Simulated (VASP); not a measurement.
Be: single point with PBE

The system is Be.

```
Be
1.0
     0.00000    2.44847    2.44847
     2.44847    0.00000    2.44847
     2.44847    2.44847    0.00000
Be
2
Direct
  0.00000 0.00000 0.01444
  0.25000 0.25000 0.25000
```

This cell differs from its parent crystal: atom 1 (Be) moved by [0.035355, 0.035355, 0.0] A.

* Program: VASP 6.6.1
* Task: single point
* Functional: PBE
* Potentials or basis: VASP PAW PBE potentials, release 64 (Be)
* Cutoff: 600 eV
* k mesh: 13 × 13 × 13
* Occupations: fermi-dirac, width 0.08 eV
* Spin: no spin polarisation
* Dipole correction: no
* Further INCAR settings: ALGO = Normal; EDIFF = 1e-06; NBANDS = 9

```json
{"Pressure": "0.1 GPa", "Largest force": "0.224 eV/Å", "Band gap on the k mesh": "zero (bands 2 and 3 overlap by 5.88 eV)"}
```

Forces in eV/Å, atoms in the order of the input:
```
Be  -0.158 -0.158 -0.022
Be   0.158  0.158  0.022
```

Stress tensor (GPa, compression positive):
```
0.06 0.06 1.47
0.06 0.06 1.47
1.47 1.47 0.15
```

Levels at points of the mesh, in eV from the Fermi level:
```
           k point  band 1  band 2  band 3  band 4  band 5  band 6  band 7
(0.00, 0.00, 0.00)   -7.27    4.53    4.79    5.05    7.11    7.31    7.52
```

Wall time 74 s on 1 thread of Intel Xeon 8481C, on a shared host, peak memory 0.28 GiB.

Caveat: the cell differs from its parent crystal (atom 1 (Be) moved by [0.035355, 0.035355, 0.0] A).
